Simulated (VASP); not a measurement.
# Hg in VASP: single point with PBE

Aim: the single point of Hg with PBE.

All numbers are computed with VASP 6.6.1; they aren't measurements. Logs are shortened: lines on timing, memory, paths and dates and some standing lists are left out, and cuts for length are marked.

**1. The cell of the first run**

The cell holds a sublattice, 2 atoms: a = 4.960 Å, b = 4.960 Å, c = 3.650 Å, α = 90.00°, β = 90.00°, γ = 120.00°.

**2. Single point, PBE**

INCAR reads:

```
SYSTEM = Hg
ALGO = Normal
EDIFF = 1E-6
ENCUT = 400
GGA = PE
GGA_COMPAT = .False.
ISIF = 2
ISMEAR = 0
LASPH = .True.
LCHARG = .False.
LREAL = .False.
LWAVE = .False.
NBANDS = 19
NELM = 120
PREC = Accurate
SIGMA = 0.1
```

KPOINTS reads:

```
k-points
0
Gamma
  9 9 10
  0 0 0
```

POSCAR reads:

```
Hg
1.0
    4.9600000000      0.0000000000      0.0000000000
   -2.4800000000      4.2954860028      0.0000000000
    0.0000000000      0.0000000000      3.6500000000
Hg
2
Direct
    0.3333333333      0.6666666667      0.4500000000
    0.6666666667      0.3333333333      0.5500000000
```

Potentials or basis: VASP PAW PBE potentials, release 64 (Hg).

On the command line:

```bash
$ cat potpaw_PBE.64/Hg/POTCAR > POTCAR
$ mpirun -np 1 vasp_std > vasp.out
```

OUTCAR:

```text
SYSTEM = Hg
   EDIFF = 1E-6
   ENCUT = 400
   GGA = PE
   ISIF = 2
   ISMEAR = 0
   LASPH = .True.
   LREAL = .False.
   NELM = 120
   PREC = Accurate

 ion  position               nearest neighbor table
   1  0.333  0.667  0.450-   2 2.89   2 2.89   2 2.89
   2  0.667  0.333  0.550-   1 2.89   1 2.89   1 2.89

  LATTYP: Found a hexagonal cell.
 ALAT       =     4.9600000000
 C/A-ratio  =     0.7358870968

  Lattice vectors:

 A1 = (   4.9600000000,   0.0000000000,   0.0000000000)
 A2 = (  -2.4800000000,   4.2954860028,   0.0000000000)
 A3 = (   0.0000000000,   0.0000000000,   3.6500000000)

Analysis of symmetry for initial positions (statically):
=====================================================================
 Subroutine PRICEL returns:
 Original cell was already a primitive cell.

 Routine SETGRP: Setting up the symmetry group for a
 hexagonal supercell.

 Subroutine GETGRP returns: Found 12 space group operations
 (whereof 12 operations were pure point group operations)
 out of a pool of 24 trial point group operations.

The static configuration has the point symmetry D_3d.

Analysis of symmetry for dynamics (positions and initial velocities):
=====================================================================
 Subroutine PRICEL returns:
 Original cell was already a primitive cell.

 Routine SETGRP: Setting up the symmetry group for a
 hexagonal supercell.

 Subroutine GETGRP returns: Found 12 space group operations
 (whereof 12 operations were pure point group operations)
 out of a pool of 24 trial point group operations.

The dynamic configuration has the point symmetry D_3d.

 Subroutine INISYM returns: Found 12 space group operations
 (whereof 12 operations are pure point group operations),
 and found     1 'primitive' translations

----------------------------------------------------------------------------------------

                                     Primitive cell

  volume of cell :      77.7655

  direct lattice vectors                    reciprocal lattice vectors
     4.960000000  0.000000000  0.000000000     0.201612903  0.116401264  0.000000000
    -2.480000000  4.295486003  0.000000000     0.000000000  0.232802528  0.000000000
     0.000000000  0.000000000  3.650000000     0.000000000  0.000000000  0.273972603

  length of vectors
     4.960000000  4.960000000  3.650000000     0.232802528  0.232802528  0.273972603

  position of ions in fractional coordinates (direct lattice)
     0.333333333  0.666666667  0.450000000
     0.666666667  0.333333333  0.550000000

  ion indices of the primitive-cell ions
   primitive index   ion index
                 1           1
                 2           2

----------------------------------------------------------------------------------------

 KPOINTS: k-points

Automatic generation of k-mesh.
 Grid dimensions read from file:
 generate k-points for:    9    9   10

 Generating k-lattice:

  Cartesian coordinates                     Fractional coordinates (reciprocal lattice)
     0.022401434  0.012933474  0.000000000     0.111111111  0.000000000  0.000000000
     0.000000000  0.025866948  0.000000000     0.000000000  0.111111111  0.000000000
     0.000000000  0.000000000  0.027397260     0.000000000  0.000000000  0.100000000

  Length of vectors
     0.025866948  0.025866948  0.027397260

  Shift w.r.t. Gamma in fractional coordinates (k-lattice)
     0.000000000  0.000000000  0.000000000

 Subroutine IBZKPT returns following result:
 ===========================================

 Found    100 irreducible k-points:

 Following reciprocal coordinates:
            Coordinates               Weight
  0.000000  0.000000  0.000000      1.000000
  0.111111  0.000000  0.000000      6.000000
  0.222222 -0.000000  0.000000      6.000000
  0.333333  0.000000  0.000000      6.000000
  0.444444 -0.000000  0.000000      6.000000
  0.111111  0.111111  0.000000      6.000000
[... 16 lines left out ...]
  0.222222  0.111111  0.100000     12.000000
 -0.111111  0.333333  0.100000     12.000000
 [... further k-points ...]
   k-points           NKPTS =    100   k-points in BZ     NKDIM =    100   number of bands    NBANDS=     19
   number of dos      NEDOS =    301   number of ions     NIONS =      2
   total plane-waves  NPLWV =  24576
   dimension x,y,z NGX =    32 NGY =   32 NGZ =   24
   dimension x,y,z NGXF=    64 NGYF=   64 NGZF=   48
   ions per type =               2
   NGX,Y,Z   is equivalent  to a cutoff of  10.73, 10.73, 10.93 a.u.
   NGXF,Y,Z  is equivalent  to a cutoff of  21.45, 21.45, 21.86 a.u.
 SYSTEM =  Hg
   PREC   = accura    normal or accurate (medium, high low for compatibility)
   ISTART =      0    job   : 0-new  1-cont  2-samecut
   ICHARG =      2    charge: 1-file 2-atom 10-const
   ISPIN  =      1    spin polarized calculation?
   LNONCOLLINEAR =      F non collinear calculations
   LSORBIT =      F    spin-orbit coupling
   LASPH  =      T    aspherical Exc in radial PAW
   ENCUT  =  400.0 eV  29.40 Ry    5.42 a.u.   8.09  8.09  5.95*2*pi/ulx,y,z
   NELM   =    120;   NELMIN=  2; NELMDL= -5     # of ELM steps
   EDIFF  = 0.1E-05   stopping-criterion for ELM
   LREAL  =      F    real-space projection
   EDIFFG = 0.1E-04   stopping-criterion for IOM
   NSW    =      0    number of steps for IOM
   IBRION =     -1    ionic relax: 0-MD 1-quasi-New 2-CG
   NFREE  =      0    steps in history (QN), initial steepest desc. (CG)
   ISIF   =      2    stress and relaxation
   ISYM   =      2    0-nonsym 1-usesym 2-fastsym
   POTIM  = 0.5000    time-step for ionic-motion
   TEBEG  =    0.0;   TEEND  =   0.0 temperature during run
   PSTRESS=    0.0 pullay stress
   NELECT =      24.0000    total number of electrons
   NUPDOWN=      -1.0000    fix difference up-down
   EMIN   =  10.00;   EMAX   =-10.00  energy-range for DOS
   EFERMI =   0.00;   METHOD = LEGACY
   ISMEAR =     0;   SIGMA  =   0.10  broadening in eV -4-tet -1-fermi 0-gaus
   EFERMI_NEDOS =   21; number of points for ismear=-14 and -15
   IALGO  =     38    algorithm
   IMIX   =      4    mixing-type and parameters
     AMIX     =   0.40;   BMIX     =  1.00
     AMIX_MAG =   1.60;   BMIX_MAG =  1.00
  volume/ion in A,a.u.               =      38.88       262.39
  Fermi-wavevector in a.u.,A,eV,Ry     =   1.106326  2.090652 16.652937  1.223956
  Thomas-Fermi vector in A             =   2.242825
   LORBIT       =      0    0 simple, 1 ext, 2 COOP (PROOUT), +10 PAW based schemes
   GGA     = PE    functional components
   LHFCALC =     F    Hartree Fock is set to
   AEXX    =    0.0000 exact exchange contribution
   IVDW    =     0    specifies the selected vdW correction
   LEPSILON=     F    determine dielectric tensor
   LRPA    =     F    only Hartree local field effects (RPA)
 non-spin polarized calculation
 Gauss-broadening in eV      SIGMA  =   0.10
  energy-cutoff  :      400.00
  volume of cell :       77.77
 maximum number of plane-waves:      1440
   NGX = 17   NGY = 17   NGZ = 11

 number of electron      23.9999998 magnetization

 Free energy of the ion-electron system (eV)
  ---------------------------------------------------
  ext. energy  EPLUGINS =         0.00000000
  ---------------------------------------------------
  free energy    TOTEN  =        -0.10143377 eV

  energy without entropy =       -0.09959512  energy(sigma->0) =       -0.10051444

 E-fermi :   0.2300     XC(G=0):  -8.0129

 val. band max:        0.1570830775   @ k =   0.1111   0.1111   0.3000
 cond. band min:       0.2496816879   @ k =   0.3333   0.0000   0.5000
 fundamental gap:      0.0925986104
 Fermi energy:         0.2299830909

 k-point     1 :       0.0000    0.0000    0.0000
  band No.  band energies     occupation
      1      -7.3454      2.00000
      2      -6.8912      2.00000
      3      -6.8912      2.00000
      4      -6.7074      2.00000
      5      -6.7074      2.00000
      6      -6.5285      2.00000
[... 11 lines left out ...]
     18       6.5927      0.00000
     19       9.4341      0.00000

 k-point     2 :       0.1111    0.0000    0.0000
  band No.  band energies     occupation
      1      -7.3232      2.00000
      2      -6.9775      2.00000
      3      -6.9758      2.00000
      4      -6.6718      2.00000
      5      -6.6527      2.00000
      6      -6.4812      2.00000
[... 11 lines left out ...]
     18       7.6736      0.00000
     19       9.4979      0.00000

 k-point     3 :       0.2222   -0.0000    0.0000
  band No.  band energies     occupation
      1      -7.2893      2.00000
      2      -7.1000      2.00000
      3      -7.0883      2.00000
      4      -6.6330      2.00000
      5      -6.6191      2.00000
      6      -6.4546      2.00000
[... 11 lines left out ...]
     18       9.0269      0.00000
     19       9.9239      0.00000

 k-point     4 :       0.3333    0.0000    0.0000
  band No.  band energies     occupation
      1      -7.3134      2.00000
      2      -7.1919      2.00000
      3      -7.1210      2.00000
      4      -6.6245      2.00000
      5      -6.6146      2.00000
      6      -6.4608      2.00000
[... 11 lines left out ...]
     18       9.3363      0.00000
     19      11.4349      0.00000

 k-point     5 :       0.4444   -0.0000    0.0000
  band No.  band energies     occupation
      1      -7.3562      2.00000
      2      -7.2396      2.00000
      3      -7.1090      2.00000
      4      -6.6350      2.00000
      5      -6.6217      2.00000
      6      -6.4419      2.00000
[... 11 lines left out ...]
     18      10.1609      0.00000
     19      11.2523      0.00000
[... 334 lines left out ...]
      2      -7.2372      2.00000
      3      -7.1041      2.00000
      4      -6.6648      2.00000
      5      -6.5809      2.00000
      6      -6.4606      2.00000
[... 11 lines left out ...]
     18      10.2592      0.00000
     19      11.4842      0.00000

 k-point    22 :       0.1111    0.1111    0.1000
  band No.  band energies     occupation
      1      -7.2904      2.00000
      2      -7.0824      2.00000
      3      -7.0468      2.00000
      4      -6.6540      2.00000
      5      -6.6318      2.00000
      6      -6.4091      2.00000
[... 11 lines left out ...]
     18       9.0138      0.00000
     19      10.0111      0.00000

 k-point    23 :       0.2222    0.1111    0.1000
  band No.  band energies     occupation
      1      -7.3088      2.00000
      2      -7.1471      2.00000
      3      -7.1127      2.00000
      4      -6.6547      2.00000
      5      -6.5979      2.00000
      6      -6.4304      2.00000
[... 11 lines left out ...]
     18       9.2133      0.00000
     19      10.7630      0.00000

 k-point    24 :      -0.1111    0.3333    0.1000
  band No.  band energies     occupation
      1      -7.3092      2.00000
      2      -7.1482      2.00000
      3      -7.1124      2.00000
      4      -6.6468      2.00000
      5      -6.5888      2.00000
      6      -6.4748      2.00000
[... 11 lines left out ...]
     18       9.2089      0.00000
     19      10.7891      0.00000

 [... further k-points ...]

------------------------ aborting loop because EDIFF is reached ----------------------------------------

  FORCE on cell =-STRESS in cart. coord.  units (eV):
  Direction    XX          YY          ZZ          XY          YZ          ZX
  --------------------------------------------------------------------------------------
  -------------------------------------------------------------------------------------
  Total        0.9763043      0.9763043     -0.5032313      0.0000000      0.0000000      0.0000000
  in kB       20.1144853     20.1144853    -10.3679128      0.0000000      0.0000000      0.0000000
  external PRESSURE =       9.9536859 kB  Pullay stress =       0.0000000 kB

 VOLUME and BASIS-vectors are now :
 -----------------------------------------------------------------------------
  energy-cutoff  :      400.00
  volume of cell :       77.77
      direct lattice vectors                 reciprocal lattice vectors
     4.960000000  0.000000000  0.000000000     0.201612903  0.116401264  0.000000000
    -2.480000000  4.295486003  0.000000000     0.000000000  0.232802528  0.000000000
     0.000000000  0.000000000  3.650000000     0.000000000  0.000000000  0.273972603

 POSITION                                       TOTAL-FORCE (eV/Angst)
 -----------------------------------------------------------------------------------
     -0.00000      2.86366      1.64250         0.000000      0.000000     -0.133650
      2.48000      1.43183      2.00750        -0.000000     -0.000000      0.133650
 -----------------------------------------------------------------------------------
    total drift:                               -0.000000      0.000000     -0.000000

  FREE ENERGIE OF THE ION-ELECTRON SYSTEM (eV)
  ---------------------------------------------------
  free  energy   TOTEN  =        -0.1014337653 eV

  energy  without entropy=       -0.0995951229  energy(sigma->0) =       -0.10051444
```

Wall time 46 s (1 thread of AMD EPYC 7R13 (Zen 3), shared host); peak memory 0.19 GiB.

What came out:

| Item | Value |
| --- | --- |
| Free energy | -0.1014 eV |
| Pressure | 1.0 GPa |
| Largest force | 0.134 eV/Å |
| Band gap on the k mesh | zero (bands 12 and 13 overlap by 1.72 eV) |

Forces on the atoms (eV/Å):
```
Hg   0.000  0.000 -0.134
Hg   0.000  0.000  0.134
```

Caveat: spin-orbit coupling is left out, which moves the levels of the heavy elements.

The gap in the log of VASP goes by the Fermi energy; the results here count the filled bands.